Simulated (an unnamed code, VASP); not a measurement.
# La2O3 in VASP and in the unnamed code

The input POSCAR:

```
La2O3
1.0
    4.0122713130      0.0000000000      0.0000000000
   -2.0061356565      3.4747288839      0.0000000000
    0.0000000000      0.0000000000      6.2463791941
La O
2 3
Direct
    0.3333333333      0.6666666667      0.2461581718
    0.6666666667      0.3333333333      0.7538418282
    0.0000000000      0.0000000000      0.0000000000
    0.3333333333      0.6666666667      0.6461107821
    0.6666666667      0.3333333333      0.3538892179
```

Contents of INCAR.step1:

```
  PREC = Accurate
  ENCUT = 520
  ISMEAR = 0
  SIGMA = 0.01
  LREAL = False
  LASPH = True
  NELM = 60
  NBANDS = 28
  GGA = PE
  ALGO = Normal
  EDIFF = 1E-4
  LWAVE = True
  LCHARG = False
```

The input INCAR.step2:

```
  PREC = Accurate
  ENCUT = 520
  EDIFF = 1E-6
  ISMEAR = 0
  SIGMA = 0.01
  LREAL = False
  LASPH = True
  NELM = 60
  ALGO = Normal
  ISIF = 2
  LWAVE = False
  LCHARG = True
  METAGGA = R2SCAN
  LMIXTAU = True
  LELF = True
  LVHAR = True
  NBANDS = 28
  ISTART = 1
```

The input KPOINTS:

```
regular mesh
0
Gamma
  6 6 4
```

Input for the unnamed code:

```yaml
crystal:
  lattice:
    - [4.012271313, 0.0, 0.0]
    - [-2.0061356565, 3.4747288839, 0.0]
    - [0.0, 0.0, 6.2463791941]
  atoms:
    - { symbol: La, position: [0.3333333333, 0.6666666667, 0.2461581718] }
    - { symbol: La, position: [0.6666666667, 0.3333333333, 0.7538418282] }
    - { symbol: O, position: [0.0, 0.0, 0.0] }
    - { symbol: O, position: [0.3333333333, 0.6666666667, 0.6461107821] }
    - { symbol: O, position: [0.6666666667, 0.3333333333, 0.3538892179] }
kpoints:
  mp_grid: { grid: [6, 6, 4] }
hamiltonian:
  xc: r2scan
scf:
  occupations: { method: fixed }
  n_extra_bands: 5
output:
  forces: true
  stress: true
  eigenvalues: true
```

Alike in both runs: task single point; functional r2SCAN; k mesh 6 × 6 × 4; no spin polarisation.

|  | VASP | unnamed code |
| --- | --- | --- |
| version | VASP 6.6.1 | unnamed code |
| potentials or method | VASP PAW PBE potentials, release 64 (La, O) | plane waves, PAW |
| plane-wave cutoff (eV) | 520 | 500 |
| occupations | gaussian, width 0.01 eV | fixed |
| valence electrons in the cell | 40 | 40 |

VASP gave:

```
gap on the k mesh at the Fermi level (eV)                     : 4.20
pressure (GPa)                                                : -7.5
traceless stress, the component that is largest in VASP (GPa) : 1.24
rms of the force components (eV/Å)                            : 0.161
```

**Question.** Which values does the unnamed code return?

**Answer.** gap on the k mesh at the Fermi level (eV): 4.18; pressure (GPa): -7.1; traceless stress, the component that is largest in VASP (GPa): 1.18; rms of the force components (eV/Å): 0.153.

VASP's potentials were made for PBE, not for r2SCAN. Atom by atom the forces differ by 0.008 eV/Å (rms over components).

Neither program's run includes spin-orbit coupling.

How long it took:

|  | VASP | unnamed code |
| --- | --- | --- |
| wall time | not given | 4.8 s |
| run on | 1 core | 2 threads |
| processor | Intel Xeon Platinum 8488C (Sapphire Rapids) | Arm Neoverse V2 |
| launch command | `mpirun -np 1 vasp_std > vasp.out` | `dft run input.yaml --threads 2 --pin off --max-ram 3686MiB --backend cpu --events-out ev --progress --plain --runs-dir out` |

Each time is that of a single run on a shared host, so it is rough. A time includes anything else that the run computed. The unnamed code was a development build. These times show the scale of the cost.
